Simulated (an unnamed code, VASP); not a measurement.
EuS in VASP and in the unnamed code

The input POSCAR:

```
EuS
1.0
    0.0000000000      2.9785018670      2.9785018670
    2.9785018670      0.0000000000      2.9785018670
    2.9785018670      2.9785018670      0.0000000000
Eu S
1 1
Direct
    0.5000000000      0.5000000000      0.5000000000
    0.0000000000      0.0000000000      0.0000000000
```

The input INCAR.step1:

```
SYSTEM = EuS
PREC = Accurate ; ENCUT = 520
EDIFF = 1E-5 ; ISMEAR = 0
SIGMA = 0.05 ; LREAL = .False.
LASPH = .True. ; NELM = 200
ALGO = Normal ; ISIF = 2
LWAVE = .True. ; LCHARG = .False.
ISPIN = 2 ; MAGMOM = 7.55 0
LORBIT = 11 ; LMAXMIX = 6
GGA = PE ; NBANDS = 22
GGA_COMPAT = .False.
```

The input INCAR.step2:

```
SYSTEM = EuS
PREC = Accurate ; ENCUT = 520
EDIFF = 1E-6 ; ISMEAR = 0
SIGMA = 0.05 ; LREAL = .False.
LASPH = .True. ; NELM = 200
ALGO = Normal ; ISIF = 2
LWAVE = .False. ; LCHARG = .False.
ISPIN = 2 ; MAGMOM = 7.55 0
LORBIT = 11 ; LMAXMIX = 6
GGA = PE ; LHFCALC = .True.
AEXX = 0.35 ; PRECFOCK = Normal
ISTART = 1 ; NBANDS = 22
GGA_COMPAT = .False.
```

KPOINTS

```
regular mesh
0
Gamma
  4 4 4
  0 0 0
```

Input for the unnamed code:

```yaml
crystal:
  lattice:
    - [0.0, 2.978501867, 2.978501867]
    - [2.978501867, 0.0, 2.978501867]
    - [2.978501867, 2.978501867, 0.0]
  atoms:
    - { symbol: Eu, position: [0.5, 0.5, 0.5], spin: 7.55 }
    - { symbol: S, position: [0.0, 0.0, 0.0] }
basis:
  ecutwfc: 420
  ecutrho_ratio: 4
kpoints:
  mp_grid: { grid: [4, 4, 4] }
hamiltonian:
  xc: { exchange: pbe, correlation: pbe, exx: { coeff: 0.35 } }
scf:
  occupations: { method: gaussian, width: 0.05 }
  n_extra_bands: 13
output:
  forces: true
  stress: true
  eigenvalues: true
  populations: true
  hubbard: { sites: [{ species: Eu, l: f }] }
  dos: { projected: true, de: 0.02 }
magnetization:
  spin_polarized: true
checkpoint:
  read: start.run
  write: ck
  compress: false
  write_wavefunctions: false
  write_every: 100000
```

Alike in both runs: task single point; functional PBE-based global hybrid with a share of 0.35 of exact exchange; k mesh 4 × 4 × 4; occupations gaussian, width 0.05 eV; collinear spin.

|  | VASP | unnamed code |
| --- | --- | --- |
| version | VASP 6.6.1 | unnamed code |
| potentials or method | VASP PAW PBE potentials, release 64 (Eu, S) | scalar-relativistic, plane waves, PAW |
| plane-wave cutoff (eV) | 520 | 420 |
| valence electrons in the cell | 23 | 23 |

The unnamed code gave:

| Quantity | Value |
| --- | --- |
| gap on the k mesh at the Fermi level (eV) | 2.50 |
| least direct gap on the mesh (eV) | 2.84 |
| pressure (GPa) | 0.9 |
| net moment per atom (μB) | 3.50 |
| size of the moment on the site where the two differ most (μB) | 6.91 |

Q: What did VASP give for the same quantities?

A: gap on the k mesh at the Fermi level (eV): 2.31; least direct gap on the mesh (eV): 2.62; pressure (GPa): 0.3; net moment per atom (μB): 3.50; size of the moment on the site where the two differ most (μB): 6.74.

VASP's potentials were made for PBE, not for PBE-based global hybrid. Site moments also hang on the region over which each program counts them. The functional is the same, so the differences come from potentials, cutoffs and numerics. The unnamed code's warnings: stability check not made, stress exchange threshold loose, stress scf threshold loose.

The k mesh is coarse, so the values compare programs but aren't converged. Spin-orbit coupling is off throughout.

How long it took:

|  | VASP | unnamed code |
| --- | --- | --- |
| wall time | not given | 11 s |
| run on | 1 core | 4 threads |
| processor | Intel Xeon Platinum 8375C (Ice Lake) | Intel Xeon Platinum 8559C (Emerald Rapids) |
| launch command | `mpirun -np 1 vasp_std > vasp.out` | `dft run input.yaml --threads 4 --pin off --max-ram 6144MiB --backend cpu --events-out ev --progress --plain --runs-dir out` |

Each run was timed once on a shared host, so it is rough. A time includes anything else that the run computed. The unnamed code was a development build.
